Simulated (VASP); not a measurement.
# ZnS in VASP: relaxation of the atoms with PBEsol

Aim: the relaxation of the atoms of ZnS with PBEsol.

Program: VASP 6.6.1. These are calculated values, not measurements. Logs are shortened: lines on timing, memory, paths and dates and some standing lists are left out, and cuts for length are marked.

### Step 1. The cell of the first run

The cell holds a slab with vacuum, 12 atoms: a = 3.788 Å, b = 5.357 Å, c = 24.469 Å, α = 90.00°, β = 90.00°, γ = 90.00°.

### Step 2. Relaxation of the atoms, PBEsol

INCAR

```
PREC = Accurate
ENCUT = 520
EDIFF = 1E-6
ISMEAR = 0
SIGMA = 0.05
LREAL = False
LASPH = True
NELM = 60
ALGO = Normal
ISIF = 2
LWAVE = False
LCHARG = False
LDIPOL = True
IDIPOL = 3
DIPOL = 0.5 0.5 0.500
GGA = PS
IBRION = 2
NSW = 80
EDIFFG = -0.02
KPAR = 4
```

KPOINTS

```
regular mesh
0
Gamma
  7 5 1
```

POSCAR

```
ZnS
1.0
    3.7876303078      0.0000000000      0.0000000000
    0.0000000000      5.3565181506      0.0000000000
    0.0000000000      0.0000000000     24.4690757696
Zn S
6 6
Direct
    0.5000000000      0.5000000000      0.3065093292
    0.0000000000      0.0000000000      0.3839055975
    0.5000000000      0.5000000000      0.4613018658
    0.0000000000      0.0000000000      0.5386981342
    0.5000000000      0.5000000000      0.6160944025
    0.0000000000      0.0000000000      0.6934906708
    0.0000000000      0.2500000000      0.3065093292
    0.5000000000      0.7500000000      0.3839055975
    0.0000000000      0.2500000000      0.4613018658
    0.5000000000      0.7500000000      0.5386981342
    0.0000000000      0.2500000000      0.6160944025
    0.5000000000      0.7500000000      0.6934906708
```

Potentials or basis: VASP PAW PBE potentials, release 64 (Zn, S).

Run with:

```console
$ cat potpaw_PBE.64/Zn/POTCAR potpaw_PBE.64/S/POTCAR > POTCAR
$ mpirun -np 4 vasp_std > vasp.out
```

OUTCAR:

```text
PREC = Accurate
   ENCUT = 520
   EDIFF = 1E-6
   ISMEAR = 0
   LREAL = False
   LASPH = True
   NELM = 60
   ISIF = 2
   GGA = PS
   IBRION = 2
   NSW = 80
   EDIFFG = -0.02

 ion  position               nearest neighbor table
   1  0.500  0.500  0.307-   8 2.32   7 2.32   7 2.32
   2  0.000  0.000  0.384-   7 2.32   9 2.32   8 2.32   8 2.32
   3  0.500  0.500  0.461-   8 2.32   9 2.32   9 2.32  10 2.32
   4  0.000  0.000  0.539-  11 2.32  10 2.32  10 2.32   9 2.32
   5  0.500  0.500  0.616-  12 2.32  10 2.32  11 2.32  11 2.32
   6  0.000  0.000  0.693-  11 2.32  12 2.32  12 2.32
   7  0.000  0.250  0.307-   2 2.32   1 2.32   1 2.32
   8  0.500  0.750  0.384-   1 2.32   3 2.32   2 2.32   2 2.32
   9  0.000  0.250  0.461-   2 2.32   3 2.32   3 2.32   4 2.32
  10  0.500  0.750  0.539-   5 2.32   4 2.32   4 2.32   3 2.32
  11  0.000  0.250  0.616-   6 2.32   4 2.32   5 2.32   5 2.32
  12  0.500  0.750  0.693-   5 2.32   6 2.32   6 2.32

  LATTYP: Found a simple orthorhombic cell.
 ALAT       =     3.7876303078
 B/A-ratio  =     1.4142135624
 C/A-ratio  =     6.4602597881

  Lattice vectors:

 A1 = (   3.7876303078,   0.0000000000,   0.0000000000)
 A2 = (   0.0000000000,   5.3565181506,   0.0000000000)
 A3 = (   0.0000000000,   0.0000000000,  24.4690757696)

Analysis of symmetry for initial positions (statically):
=====================================================================
 Subroutine PRICEL returns:
 Original cell was already a primitive cell.

 Routine SETGRP: Setting up the symmetry group for a
 simple orthorhombic supercell.

 Subroutine GETGRP returns: Found  4 space group operations
 (whereof  2 operations were pure point group operations)
 out of a pool of  8 trial point group operations.

The static configuration has the point symmetry C_1h.
 The point group associated with its full space group is C_2v.

Analysis of symmetry for dynamics (positions and initial velocities):
=====================================================================
 Subroutine PRICEL returns:
 Original cell was already a primitive cell.

 Routine SETGRP: Setting up the symmetry group for a
 simple orthorhombic supercell.

 Subroutine GETGRP returns: Found  4 space group operations
 (whereof  2 operations were pure point group operations)
 out of a pool of  8 trial point group operations.

The dynamic configuration has the point symmetry C_1h.
 The point group associated with its full space group is C_2v.

 Subroutine INISYM returns: Found  4 space group operations
 (whereof  2 operations are pure point group operations),
 and found     1 'primitive' translations

----------------------------------------------------------------------------------------

                                     Primitive cell

  volume of cell :     496.4411

  direct lattice vectors                    reciprocal lattice vectors
     3.787630308  0.000000000  0.000000000     0.264017319  0.000000000  0.000000000
     0.000000000  5.356518151  0.000000000     0.000000000  0.186688437  0.000000000
     0.000000000  0.000000000 24.469075770     0.000000000  0.000000000  0.040867911

  length of vectors
     3.787630308  5.356518151 24.469075770     0.264017319  0.186688437  0.040867911

  position of ions in fractional coordinates (direct lattice)
     0.500000000  0.500000000  0.306509329
     0.000000000  0.000000000  0.383905597
     0.500000000  0.500000000  0.461301866
     0.000000000  0.000000000  0.538698134
     0.500000000  0.500000000  0.616094403
     0.000000000  0.000000000  0.693490671
     0.000000000  0.250000000  0.306509329
     0.500000000  0.750000000  0.383905597
     0.000000000  0.250000000  0.461301866
     0.500000000  0.750000000  0.538698134
     0.000000000  0.250000000  0.616094403
     0.500000000  0.750000000  0.693490671

  ion indices of the primitive-cell ions
   primitive index   ion index
                 1           1
                 2           2
                 3           3
                 4           4
[... 42 lines left out ...]
  0.142857  0.200000  0.000000      4.000000
  0.285714  0.200000  0.000000      4.000000
  0.428571  0.200000  0.000000      4.000000
  0.000000  0.400000  0.000000      2.000000
  0.142857  0.400000  0.000000      4.000000
  0.285714  0.400000  0.000000      4.000000
  0.428571  0.400000  0.000000      4.000000
   k-points           NKPTS =     12   k-points in BZ     NKDIM =     12   number of bands    NBANDS=     64
   number of dos      NEDOS =    301   number of ions     NIONS =     12
   total plane-waves  NPLWV = 215040
   dimension x,y,z NGX =    28 NGY =   40 NGZ =  192
   dimension x,y,z NGXF=    56 NGYF=   80 NGZF=  384
   ions per type =               6   6
   NGX,Y,Z   is equivalent  to a cutoff of  12.29, 12.41, 13.04 a.u.
   NGXF,Y,Z  is equivalent  to a cutoff of  24.58, 24.83, 26.09 a.u.
 SYSTEM =  unknown system
   PREC   = accura    normal or accurate (medium, high low for compatibility)
   ISTART =      0    job   : 0-new  1-cont  2-samecut
   ICHARG =      2    charge: 1-file 2-atom 10-const
   ISPIN  =      1    spin polarized calculation?
   LNONCOLLINEAR =      F non collinear calculations
   LSORBIT =      F    spin-orbit coupling
   LASPH  =      T    aspherical Exc in radial PAW
   ENCUT  =  520.0 eV  38.22 Ry    6.18 a.u.   7.04  9.96 45.50*2*pi/ulx,y,z
   NELM   =     60;   NELMIN=  2; NELMDL= -5     # of ELM steps
   EDIFF  = 0.1E-05   stopping-criterion for ELM
   LREAL  =      F    real-space projection
   EDIFFG = -.2E-01   stopping-criterion for IOM
   NSW    =     80    number of steps for IOM
   IBRION =      2    ionic relax: 0-MD 1-quasi-New 2-CG
   NFREE  =      1    steps in history (QN), initial steepest desc. (CG)
   ISIF   =      2    stress and relaxation
   ISYM   =      2    0-nonsym 1-usesym 2-fastsym
   POTIM  = 0.5000    time-step for ionic-motion
   TEBEG  =    0.0;   TEEND  =   0.0 temperature during run
   PSTRESS=    0.0 pullay stress
   NELECT =     108.0000    total number of electrons
   NUPDOWN=      -1.0000    fix difference up-down
   EMIN   =  10.00;   EMAX   =-10.00  energy-range for DOS
   EFERMI =   0.00;   METHOD = LEGACY
   ISMEAR =     0;   SIGMA  =   0.05  broadening in eV -4-tet -1-fermi 0-gaus
   EFERMI_NEDOS =   21; number of points for ismear=-14 and -15
   IALGO  =     38    algorithm
   IMIX   =      4    mixing-type and parameters
     AMIX     =   0.40;   BMIX     =  1.00
     AMIX_MAG =   1.60;   BMIX_MAG =  1.00
  volume/ion in A,a.u.               =      41.37       279.18
  Fermi-wavevector in a.u.,A,eV,Ry     =   0.984601  1.860626 13.190014  0.969439
  Thomas-Fermi vector in A             =   2.115846
   LORBIT       =      0    0 simple, 1 ext, 2 COOP (PROOUT), +10 PAW based schemes
   GGA     = PS    functional components
   LHFCALC =     F    Hartree Fock is set to
   AEXX    =    0.0000 exact exchange contribution
   IVDW    =     0    specifies the selected vdW correction
   LEPSILON=     F    determine dielectric tensor
   LRPA    =     F    only Hartree local field effects (RPA)
 conjugate gradient relaxation of ions
 non-spin polarized calculation
 Gauss-broadening in eV      SIGMA  =   0.05
  energy-cutoff  :      520.00
  volume of cell :      496.44
 maximum number of plane-waves:     13424
   NGX = 15   NGY = 19   NGZ = 91

--------------------------------------- Ionic step        1  -------------------------------------------

 number of electron     108.0000101 magnetization

 Free energy of the ion-electron system (eV)
  ---------------------------------------------------
  ext. energy  EPLUGINS =         0.00000000
  ---------------------------------------------------
  free energy    TOTEN  =       -43.20125571 eV

  energy without entropy =      -43.20125571  energy(sigma->0) =      -43.20125571

------------------------ aborting loop because EDIFF is reached ----------------------------------------

  FORCE on cell =-STRESS in cart. coord.  units (eV):
  Direction    XX          YY          ZZ          XY          YZ          ZX
  --------------------------------------------------------------------------------------
  -------------------------------------------------------------------------------------
  Total       -2.4898705     -2.7802417     -0.6978515      0.0000000      0.0000000      0.0000000
  in kB       -8.0356242     -8.9727468     -2.2521944      0.0000000      0.0000000      0.0000000
  external PRESSURE =      -6.4201885 kB  Pullay stress =       0.0000000 kB
[... 119 lines left out ...]
  FREE ENERGIE OF THE ION-ELECTRON SYSTEM (eV)
  ---------------------------------------------------
  free  energy   TOTEN  =       -43.8220540359 eV

  energy  without entropy=      -43.8220540359  energy(sigma->0) =      -43.82205404

[... ionic steps 4 to 14 ...]

--------------------------------------- Ionic step       15  -------------------------------------------

 number of electron     108.0000014 magnetization

------------------------ aborting loop because EDIFF is reached ----------------------------------------
[... 81 lines left out ...]
  FREE ENERGIE OF THE ION-ELECTRON SYSTEM (eV)
  ---------------------------------------------------
  free  energy   TOTEN  =       -44.2055066960 eV

  energy  without entropy=      -44.2055066960  energy(sigma->0) =      -44.20550670

 dipolmoment           0.000000      0.000000      0.000000 electrons x Angstroem

--------------------------------------- Ionic step       17  -------------------------------------------

 number of electron     108.0000008 magnetization

 dipolmoment           0.000000      0.000000     -0.000000 electrons x Angstroem

 Free energy of the ion-electron system (eV)
  ---------------------------------------------------
  ext. energy  EPLUGINS =         0.00000000
  ---------------------------------------------------
  free energy    TOTEN  =       -44.20584757 eV

  energy without entropy =      -44.20584757  energy(sigma->0) =      -44.20584757

 E-fermi :  -1.9314     XC(G=0):  -5.1163

 val. band max:       -2.1878681068   @ k =   0.0000   0.0000   0.0000
 cond. band min:       0.1610917693   @ k =   0.0000   0.0000   0.0000
 fundamental gap:      2.3489598761
 Fermi energy:        -1.9314099686

 k-point     1 :       0.0000    0.0000    0.0000
  band No.  band energies     occupation
      1     -15.3854      2.00000
      2     -15.0654      2.00000
      3     -14.5660      2.00000
      4     -14.2309      2.00000
      5     -14.0371      2.00000
      6     -14.0244      2.00000
[... 793 lines left out ...]
     63       3.6094      0.00000
     64       3.7678      0.00000

------------------------ aborting loop because EDIFF is reached ----------------------------------------

 vacuum level on the upper side and lower side of the slab       (xc-potential included)        -0.007        -0.007

  FORCE on cell =-STRESS in cart. coord.  units (eV):
  Direction    XX          YY          ZZ          XY          YZ          ZX
  --------------------------------------------------------------------------------------
  -------------------------------------------------------------------------------------
  Total       -0.8838547     -0.4259592     -0.2283365      0.0000000      0.0000000      0.0000000
  in kB       -2.8524875     -1.3747094     -0.7369165      0.0000000      0.0000000      0.0000000
  external PRESSURE =      -1.6547045 kB  Pullay stress =       0.0000000 kB
[... 27 lines left out ...]
  FREE ENERGIE OF THE ION-ELECTRON SYSTEM (eV)
  ---------------------------------------------------
  free  energy   TOTEN  =       -44.2058475703 eV

  energy  without entropy=      -44.2058475703  energy(sigma->0) =      -44.20584757

 reached required accuracy - stopping structural energy minimisation

 vacuum level on the upper side and lower side of the slab         3.829         3.829
```

Run time: 30 min. Hardware: 4 MPI ranks of Intel Xeon Platinum 8488C (Sapphire Rapids), shared host; peak memory 0.7 GiB.

Results:

* Free energy: -44.2058 eV
* Energy gained by relaxing: 83.7 meV/atom
* Ionic steps: 17
* Largest force after relaxing: 0.016 eV/Å
* Band gap on the k mesh: 2.35 eV

Forces in eV/Å, atoms in the order of the input:
```
Zn   0.000 -0.003  0.011
Zn   0.000 -0.011  0.007
Zn   0.000 -0.007 -0.014
Zn   0.000 -0.007  0.014
Zn   0.000 -0.011 -0.007
Zn   0.000 -0.003 -0.011
S    0.000  0.014  0.009
S    0.000  0.001 -0.004
S    0.000  0.007  0.000
S    0.000  0.007  0.000
S    0.000  0.001  0.004
S    0.000  0.014 -0.009
```

The path:
```tsv
step	energy change (eV)	largest force (eV/Å)	pressure (GPa)
1	0.0000	1.6790	-0.64
2	-0.3512	1.2183	-0.48
3	-0.6208	0.6695	-0.14
4	-0.6246	0.7537	-0.10
5	-0.8089	0.5034	-0.25
6	-0.9518	0.2477	-0.48
7	-0.9719	0.1875	-0.40
8	-0.9722	0.1804	-0.39
9	-0.9873	0.1160	-0.34
10	-0.9924	0.1651	-0.30
11	-1.0024	0.0668	-0.24
12	-1.0027	0.0529	-0.22
13	-1.0036	0.0290	-0.22
14	-1.0036	0.0293	-0.22
15	-1.0041	0.0255	-0.21
16	-1.0043	0.0367	-0.20
17	-1.0046	0.0163	-0.17
```

Final structure:
```
Zn S
1.0
     3.78763    0.00000    0.00000
     0.00000    5.35652    0.00000
     0.00000    0.00000   24.46908
Zn S
6 6
Direct
  0.50000 0.44470 0.32418
  0.00000 0.01670 0.37930
  0.50000 0.51421 0.46327
  0.00000 0.01421 0.53673
  0.50000 0.51670 0.62070
  0.00000 0.94470 0.67582
  0.00000 0.24750 0.29992
  0.50000 0.76518 0.38492
  0.00000 0.26169 0.45954
  0.50000 0.76169 0.54046
  0.00000 0.26518 0.61508
  0.50000 0.74750 0.70008
```

Levels at points of the mesh, in eV from the valence-band top:
```
           k point  band 52  band 53  band 54  band 55  band 56  band 57
(0.00, 0.00, 0.00)    -0.22    -0.13     0.00     2.35     3.13     3.32
```

Caveat: the PAW data sets were made with another functional, which shifts forces and pressure a little.
